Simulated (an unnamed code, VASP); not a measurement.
One calculation of Pt, two programs

The input INCAR:

```
PREC = Accurate
ENCUT = 520
EDIFF = 1E-7
ISMEAR = -1
SIGMA = 0.6
LREAL = F
LASPH = T
NELM = 100
ALGO = Normal
ISIF = 2
LWAVE = F
LCHARG = T
LELF = T
LVHAR = T
NBANDS = 11
```

KPOINTS

```
regular mesh
0
Gamma
  14 14 14
```

File POSCAR:

```
Pt
1.0
    0.0000000000      1.9474302061      1.9474302061
    1.9474302061      0.0000000000      1.9474302061
    1.9474302061      1.9474302061      0.0000000000
Pt
1
Direct
    0.0000000000      0.0000000000      0.0000000000
```

Input for the unnamed code:

```yaml
crystal:
  lattice:
    - [0.0, 1.9474302061, 1.9474302061]
    - [1.9474302061, 0.0, 1.9474302061]
    - [1.9474302061, 1.9474302061, 0.0]
  atoms:
    - { symbol: Pt, position: [0.0, 0.0, 0.0] }
hamiltonian:
  xc: lda
  pseudopotentials:
    kind: paw
    paw:
      Pt: "pseudopotentials/Pt.paw"
basis:
  ecutwfc: 420
  fft_grid_basis: typed
kpoints:
  mp_grid: { grid: [14, 14, 14], shift: [0, 0, 0] }
magnetization:
  spin_polarized: false
scf:
  occupations: { method: fermi_dirac, width: 0.6 }
  lower_state_search: "off"
output:
  stress: true
  write_density: true
  write_potential: true
  elf: true
  volumetric_format: npy
```

Alike in both runs: task single point; functional LDA; k mesh 14 × 14 × 14; occupations fermi-dirac, width 0.6 eV; no spin polarisation.

|  | VASP | unnamed code |
| --- | --- | --- |
| version | VASP 6.6.1 | unnamed code |
| potentials or method | VASP PAW LDA potentials, release 64 (Pt), cutoff 520 eV | plane waves (420 eV) with PAW, scalar-relativistic |
| valence electrons in the cell | 10 | 18 |

VASP gave:

* pressure (GPa): 7.3

Problem. Estimate the unnamed code's values.

Solution. Pressure (GPa): 6.6.

LDA's correlation is that of Perdew and Zunger in VASP and of Perdew and Wang (1992) in the unnamed code. VASP's potentials hold 10 valence electrons a cell and the unnamed code's 18, so a difference there can come from the potentials and not from the codes.

Neither program's run includes spin-orbit coupling.

How long it took:

- unnamed code: 0.84 s of wall time on 2 threads of an Arm Neoverse V2, started by `dft run input.yaml --threads 2 --pin off --max-ram 5120MiB --backend cpu --events-out ev --progress --plain --runs-dir out`.

Each time is that of a single run on a shared host, so it is rough. A run may also have computed things that aren't shown. The unnamed code was a development build. These times show the scale of the cost.
